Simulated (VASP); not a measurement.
# La4HfO (P4/mmm) in VASP: notebook, part 2 of 2

VASP 6.6.1.

### 4 Relaxation of cell and atoms, PBE

This run uses another cell than the first one, of 22.35 Å³/atom.

Contents of INCAR:

```
PREC = Accurate ; ENCUT = 600
EDIFF = 1E-6 ; ISMEAR = 0
SIGMA = 0.1 ; LREAL = F
LASPH = T ; NELM = 100
ALGO = Normal ; ISIF = 3
LWAVE = F ; LCHARG = F
GGA = PE ; IBRION = 2
NSW = 90 ; EDIFFG = -0.04
```

Contents of KPOINTS:

```
regular mesh
0
Gamma
  4 4 4
```

Contents of POSCAR:

```
La4HfO
1.0
    4.5582775700      0.0000000000      0.0000000000
    0.0000000000      4.5582775700      0.0000000000
    0.0000000000      0.0000000000      6.4528225500
La Hf O
4 1 1
Direct
    0.5000000000      0.0000000000      0.7464669900
    0.0000000000      0.5000000000      0.2535330100
    0.5000000000      0.0000000000      0.2535330100
    0.0000000000      0.5000000000      0.7464669900
    0.0000000000      0.0000000000      0.0000000000
    0.5000000000      0.5000000000      0.5000000000
```

Potentials or basis: VASP PAW PBE potentials, release 64 (La, Hf_pv, O).

Started as:

```sh
$ cat potpaw_PBE.64/La/POTCAR potpaw_PBE.64/Hf_pv/POTCAR potpaw_PBE.64/O/POTCAR > POTCAR
$ mpirun -np 1 vasp_std > vasp.out
```

OUTCAR:

```text
PREC = Accurate
   ENCUT = 600
   EDIFF = 1E-6
   ISMEAR = 0
   LREAL = F
   LASPH = T
   NELM = 100
   ISIF = 3
   GGA = PE
   IBRION = 2
   NSW = 90
   EDIFFG = -0.04

 ion  position               nearest neighbor table
   1  0.500  0.000  0.746-   6 2.78   6 2.78   5 2.81   5 2.81   3 3.18   4 3.22   4 3.22   4 3.22
                             4 3.22   3 3.27
   2  0.000  0.500  0.254-   6 2.78   6 2.78   5 2.81   5 2.81   4 3.18   3 3.22   3 3.22   3 3.22
                             3 3.22   4 3.27
   3  0.500  0.000  0.254-   6 2.78   6 2.78   5 2.81   5 2.81   1 3.18   2 3.22   2 3.22   2 3.22
                             2 3.22   1 3.27
   4  0.000  0.500  0.746-   6 2.78   6 2.78   5 2.81   5 2.81   2 3.18   1 3.22   1 3.22   1 3.22
                             1 3.22   2 3.27
   5  0.000  0.000  0.000-   1 2.81   2 2.81   3 2.81   4 2.81   2 2.81   4 2.81   1 2.81   3 2.81

   6  0.500  0.500  0.500-   1 2.78   2 2.78   3 2.78   4 2.78   1 2.78   3 2.78   2 2.78   4 2.78

  LATTYP: Found a simple tetragonal cell.
 ALAT       =     4.5582775700
 C/A-ratio  =     1.4156273836
[... 190 lines left out ...]
 Fermi energy:        10.1389748471

 k-point     1 :       0.0000    0.0000    0.0000
  band No.  band energies     occupation
      1     -22.5822      2.00000
      2     -22.3917      2.00000
      3     -21.9079      2.00000
      4     -21.5782      2.00000
      5     -19.6869      2.00000
      6     -19.6869      2.00000
[... 970 lines left out ...]
--------------------------------------- Ionic step        8  -------------------------------------------

 number of electron      60.0000008 magnetization

 Free energy of the ion-electron system (eV)
  ---------------------------------------------------
  ext. energy  EPLUGINS =         0.00000000
  ---------------------------------------------------
  free energy    TOTEN  =       -35.32437245 eV

  energy without entropy =      -35.27960531  energy(sigma->0) =      -35.30198888

 E-fermi :   7.4483     XC(G=0):  -9.8809

 val. band max:        7.4219933824   @ k =   0.5000   0.5000   0.5000
 cond. band min:       7.4487845747   @ k =   0.2500   0.0000   0.5000
 fundamental gap:      0.0267911923
 Fermi energy:         7.4483262265

 k-point     1 :       0.0000    0.0000    0.0000
  band No.  band energies     occupation
      1     -25.4258      2.00000
      2     -25.2202      2.00000
      3     -25.1411      2.00000
      4     -24.9237      2.00000
      5     -22.8482      2.00000
      6     -22.8482      2.00000
[... 724 lines left out ...]
  FREE ENERGIE OF THE ION-ELECTRON SYSTEM (eV)
  ---------------------------------------------------
  free  energy   TOTEN  =       -35.3243724509 eV

  energy  without entropy=      -35.2796053101  energy(sigma->0) =      -35.30198888

 reached required accuracy - stopping structural energy minimisation
```

OSZICAR:

```text
N       E                     dE             d eps       ncg     rms          rms(c)
DAV:   1     0.875218903158E+03    0.87522E+03   -0.23225E+04  1320   0.278E+03
DAV:   2     0.214751261035E+03   -0.66047E+03   -0.64384E+03  1936   0.528E+02
DAV:   3     0.774370097324E+01   -0.20701E+03   -0.20439E+03  2272   0.319E+02
[... 99 lines left out ...]
DAV:   4    -0.353243957885E+02    0.12068E-03   -0.22961E-03  2336   0.292E-01    0.815E-02
DAV:   5    -0.353243694263E+02    0.26362E-04   -0.47264E-04  2328   0.941E-02    0.491E-02
DAV:   6    -0.353243726541E+02   -0.32277E-05   -0.86655E-05  2400   0.690E-02    0.189E-02
DAV:   7    -0.353243722729E+02    0.38116E-06   -0.25955E-05  2088   0.262E-02    0.107E-02
DAV:   8    -0.353243724509E+02   -0.17799E-06   -0.34084E-06  1304   0.152E-02
   8 F= -.35324372E+02 E0= -.35301989E+02  d E =-.156370E-01
```

Run time: 9.7 min. Hardware: 1 thread of AMD EPYC 9R45 (Zen 5), shared host; peak memory 0.3 GiB.

Results:

```
Free energy                           : -35.3244 eV
Relaxed volume                        : 28.86 Å³/atom
Relaxed cell                          : a = 4.949 Å, b = 4.949 Å, c = 7.069 Å, α = 90.00°, β = 90.00°, γ = 90.00°
Space group after relaxing (to 0.1 Å) : P4/mmm (No. 123)
Energy gained by relaxing             : 370.6 meV/atom
Ionic steps                           : 8
Pressure after relaxing               : -0.1 GPa
Largest force after relaxing          : 0.014 eV/Å
Band gap on the k mesh                : zero (bands 30 and 31 overlap by 0.29 eV)
```

Forces on the atoms (eV/Å):
```
La   0.000  0.000 -0.014
La   0.000  0.000  0.014
La   0.000  0.000  0.014
La   0.000  0.000 -0.014
Hf   0.000  0.000  0.000
O    0.000  0.000  0.000
```

The path:
| step | energy change (eV) | largest force (eV/Å) | pressure (GPa) | volume (Å³) |
| --- | --- | --- | --- | --- |
| 1 | 0.0000 | 1.6742 | 17.86 | 134.08 |
| 2 | -2.0178 | 0.2678 | -2.75 | 188.39 |
| 3 | -2.1139 | 0.5246 | -0.17 | 175.55 |
| 4 | -2.1149 | 0.5021 | -0.41 | 176.60 |
| 5 | -2.1604 | 0.3703 | -0.30 | 175.36 |
| 6 | -2.2077 | 0.0132 | 0.13 | 172.62 |
| 7 | -2.2219 | 0.0135 | -0.07 | 173.00 |
| 8 | -2.2234 | 0.0143 | -0.15 | 173.15 |

Final structure:
```
La Hf O
1.0
     4.94924    0.00000    0.00000
     0.00000    4.94924    0.00000
     0.00000    0.00000    7.06887
La Hf O
4 1 1
Direct
  0.50000 0.00000 0.72310
  0.00000 0.50000 0.27690
  0.50000 0.00000 0.27690
  0.00000 0.50000 0.72310
  0.00000 0.00000 0.00000
  0.50000 0.50000 0.50000
```

Levels at points of the mesh, in eV from the Fermi level:
| k point | band 26 | band 27 | band 28 | band 29 | band 30 | band 31 | band 32 | band 33 | band 34 | band 35 |
| --- | --- | --- | --- | --- | --- | --- | --- | --- | --- | --- |
| (0.00, 0.00, 0.00) | -1.42 | -1.00 | -0.81 | -0.64 | -0.12 | 0.09 | 0.09 | 0.33 | 0.33 | 1.09 |
| (0.50, 0.00, 0.00) | -1.13 | -0.85 | -0.43 | 0.03 | 0.05 | 0.07 | 0.20 | 0.69 | 1.13 | 1.23 |
| (0.50, 0.50, 0.00) | -0.69 | -0.69 | -0.34 | -0.34 | -0.03 | -0.03 | 0.19 | 0.36 | 0.81 | 1.26 |
| (0.00, 0.00, 0.50) | -1.34 | -1.11 | -0.76 | -0.25 | -0.25 | -0.19 | 0.27 | 0.67 | 0.67 | 0.82 |
| (0.50, 0.00, 0.50) | -0.54 | -0.51 | -0.41 | -0.40 | -0.14 | 0.22 | 0.70 | 0.72 | 1.06 | 1.06 |
| (0.50, 0.50, 0.50) | -1.25 | -0.76 | -0.76 | -0.03 | -0.03 | 0.31 | 0.53 | 0.54 | 0.98 | 0.98 |

Caveat: the volume moved by over 15 % at a fixed basis, so the end points are rough; spin-orbit coupling is left out, which moves the levels of the heavy elements.

### 5 Single point, PBE

This run uses another cell than the first one, of 28.64 Å³/atom.

Contents of INCAR:

```
SYSTEM = La4HfO
PREC     = Accurate       ! precision mode
ENCUT    = 520            ! plane-wave cutoff, eV
EDIFF    = 1E-7           ! SCF threshold, eV
ISMEAR   = 0              ! smearing method
SIGMA    = 0.1            ! smearing width, eV
LREAL    = .FALSE.        ! projectors in reciprocal space
LASPH    = .TRUE.         ! aspherical terms in the spheres
NELM     = 100            ! most SCF steps
ALGO     = Normal         ! electronic algorithm
ISIF     = 2              ! what is computed and relaxed
LWAVE    = .FALSE.        ! write WAVECAR
LCHARG   = .FALSE.        ! write CHGCAR
GGA      = PE             ! functional
NBANDS   = 39             ! bands
```

Contents of KPOINTS:

```
Automatic mesh
0
G
  8 8 6
  0 0 0
```

Contents of POSCAR:

```
La4HfO
1.0
    4.9339139373      0.0000000000      0.0000000000
    0.0000000000      4.9339139373      0.0000000000
    0.0000000000      0.0000000000      7.0582985905
La Hf O
4 1 1
Direct
    0.5000000000      0.0000000000      0.7222732498
    0.0000000000      0.5000000000      0.2777267502
    0.5000000000      0.0000000000      0.2777267502
    0.0000000000      0.5000000000      0.7222732498
    0.0000000000      0.0000000000      0.0000000000
    0.5000000000      0.5000000000      0.5000000000
```

Potentials or basis: VASP PAW PBE potentials, release 64 (La, Hf_pv, O).

Started as:

```sh
$ cat potpaw_PBE.64/La/POTCAR potpaw_PBE.64/Hf_pv/POTCAR potpaw_PBE.64/O/POTCAR > POTCAR
$ mpirun -np 1 vasp_std > vasp.out
```

OUTCAR:

```text
SYSTEM = La4HfO
   PREC = Accurate
   ENCUT = 520
   EDIFF = 1E-7
   ISMEAR = 0
   LREAL = .FALSE.
   LASPH = .TRUE.
   NELM = 100
   ISIF = 2
   GGA = PE

 ion  position               nearest neighbor table
   1  0.500  0.000  0.722-   3 3.14   5 3.15   5 3.15   4 3.49   4 3.49   4 3.49   4 3.49
   2  0.000  0.500  0.278-   4 3.14   5 3.15   5 3.15   3 3.49   3 3.49   3 3.49   3 3.49
   3  0.500  0.000  0.278-   1 3.14   5 3.15   5 3.15   2 3.49   2 3.49   2 3.49   2 3.49
   4  0.000  0.500  0.722-   2 3.14   5 3.15   5 3.15   1 3.49   1 3.49   1 3.49   1 3.49
[... 1220 lines left out ...]
  Total       -0.0951637     -0.0951637     -0.0219625      0.0000000      0.0000000     -0.0000000
  in kB       -0.8873581     -0.8873581     -0.2047898      0.0000000      0.0000000     -0.0000000
  external PRESSURE =      -0.6598354 kB  Pullay stress =       0.0000000 kB

 VOLUME and BASIS-vectors are now :
 -----------------------------------------------------------------------------
  energy-cutoff  :      520.00
  volume of cell :      171.82
      direct lattice vectors                 reciprocal lattice vectors
     4.933913937  0.000000000  0.000000000     0.202678849  0.000000000  0.000000000
     0.000000000  4.933913937  0.000000000     0.000000000  0.202678849  0.000000000
     0.000000000  0.000000000  7.058298590     0.000000000  0.000000000  0.141677203

 POSITION                                       TOTAL-FORCE (eV/Angst)
 -----------------------------------------------------------------------------------
      2.46696      0.00000      5.09802        -0.000000     -0.000000      0.003364
      0.00000      2.46696      1.96028        -0.000000      0.000000     -0.003364
      2.46696      0.00000      1.96028        -0.000000     -0.000000     -0.003364
      0.00000      2.46696      5.09802         0.000000      0.000000      0.003364
      0.00000      0.00000      0.00000        -0.000000     -0.000000      0.000000
      2.46696      2.46696      3.52915        -0.000000     -0.000000      0.000000
 -----------------------------------------------------------------------------------
    total drift:                                0.000000      0.000000     -0.000000

  FREE ENERGIE OF THE ION-ELECTRON SYSTEM (eV)
  ---------------------------------------------------
  free  energy   TOTEN  =       -35.3269248202 eV

  energy  without entropy=      -35.2766564955  energy(sigma->0) =      -35.30179066
```

OSZICAR:

```text
N       E                     dE             d eps       ncg     rms          rms(c)
DAV:   1     0.819971551640E+03    0.81997E+03   -0.21357E+04  4704   0.215E+03
DAV:   2     0.159787818132E+03   -0.66018E+03   -0.64105E+03  7032   0.446E+02
DAV:   3    -0.565327826367E+01   -0.16544E+03   -0.16256E+03  7544   0.260E+02
DAV:   4    -0.324385574934E+02   -0.26785E+02   -0.26055E+02  9240   0.109E+02
DAV:   5    -0.362293117806E+02   -0.37908E+01   -0.36177E+01  9184   0.405E+01    0.258E+01
DAV:   6    -0.356523071718E+02    0.57700E+00   -0.22436E+01  8584   0.219E+01    0.157E+01
DAV:   7    -0.355607738081E+02    0.91533E-01   -0.10652E+01  9232   0.153E+01    0.919E+00
DAV:   8    -0.354198674768E+02    0.14091E+00   -0.29338E+00  7864   0.814E+00    0.228E+00
DAV:   9    -0.353211040299E+02    0.98763E-01   -0.71258E-01  8520   0.422E+00    0.943E-01
DAV:  10    -0.353294311612E+02   -0.83271E-02   -0.10716E-01  8488   0.175E+00    0.638E-01
DAV:  11    -0.353265944992E+02    0.28367E-02   -0.26858E-02  8768   0.837E-01    0.188E-01
DAV:  12    -0.353269049619E+02   -0.31046E-03   -0.23083E-03  7680   0.313E-01    0.812E-02
DAV:  13    -0.353269197717E+02   -0.14810E-04   -0.35293E-04  9096   0.120E-01    0.245E-02
DAV:  14    -0.353269253632E+02   -0.55915E-05   -0.48774E-05  8560   0.492E-02    0.163E-02
DAV:  15    -0.353269251271E+02    0.23611E-06   -0.17122E-05  8984   0.215E-02    0.432E-03
DAV:  16    -0.353269250397E+02    0.87403E-07   -0.19719E-06  7608   0.969E-03    0.266E-03
DAV:  17    -0.353269248903E+02    0.14937E-06   -0.13230E-07  4512   0.341E-03    0.429E-04
DAV:  18    -0.353269248202E+02    0.70137E-07   -0.35869E-08  3792   0.301E-03
   1 F= -.35326925E+02 E0= -.35301791E+02  d E =-.502683E-01
```

Wall time 6.4 min (1 thread of AMD EPYC 9R45 (Zen 5), shared host); peak memory 0.53 GiB.

Results:

```
Free energy            : -35.3269 eV
Pressure               : -0.1 GPa
Largest force          : 0.003 eV/Å
Band gap on the k mesh : zero (bands 30 and 31 overlap by 0.48 eV)
```

Forces in eV/Å, atoms in the order of the input:
```
La   0.000  0.000  0.003
La   0.000  0.000 -0.003
La   0.000  0.000 -0.003
La   0.000  0.000  0.003
Hf   0.000  0.000  0.000
O    0.000  0.000  0.000
```

Caveat: spin-orbit coupling is left out, which moves the levels of the heavy elements.

### 6 Summary

```csv
task,cell,k mesh,cutoff (eV),gap on the mesh (eV),pressure (GPa),largest force (eV/Å)
single point,"a = 4.940, b = 4.940, c = 7.064 Å, 6 atoms, atomic positions A",4 × 4 × 4,520,none,0.0,0.01
single point,"a = 4.558, b = 4.558, c = 6.453 Å, 6 atoms, atomic positions B",4 × 4 × 4,520,none,17.9,1.67
relaxation of cell and atoms,"relaxed from a = 4.558, b = 4.558, c = 6.453 Å, 6 atoms, atomic positions B",4 × 4 × 4,600,none,-0.1,0.01
single point,"a = 4.934, b = 4.934, c = 7.058 Å, 6 atoms, atomic positions C",8 × 8 × 6,520,none,-0.1,-
```

Alike in all rows: level PBE; potentials or basis VASP PAW PBE potentials, release 64 (La, Hf_pv, O); no spin polarisation; smearing gaussian 0.1 eV.

Caveats: spin-orbit coupling is left out, which moves the levels of the heavy elements; the cell stands under pressure (at least some runs); forces of over 1 eV/Å act on the atoms, so gaps and moduli don't describe the material at rest (at least some runs); the volume moved by over 15 % at a fixed basis, so the end points are rough (at least some runs).

Total energies depend on the potentials used, so only differences within one code and one set of settings carry meaning.

The gap in the log of VASP goes by the Fermi energy; the results here count the filled bands.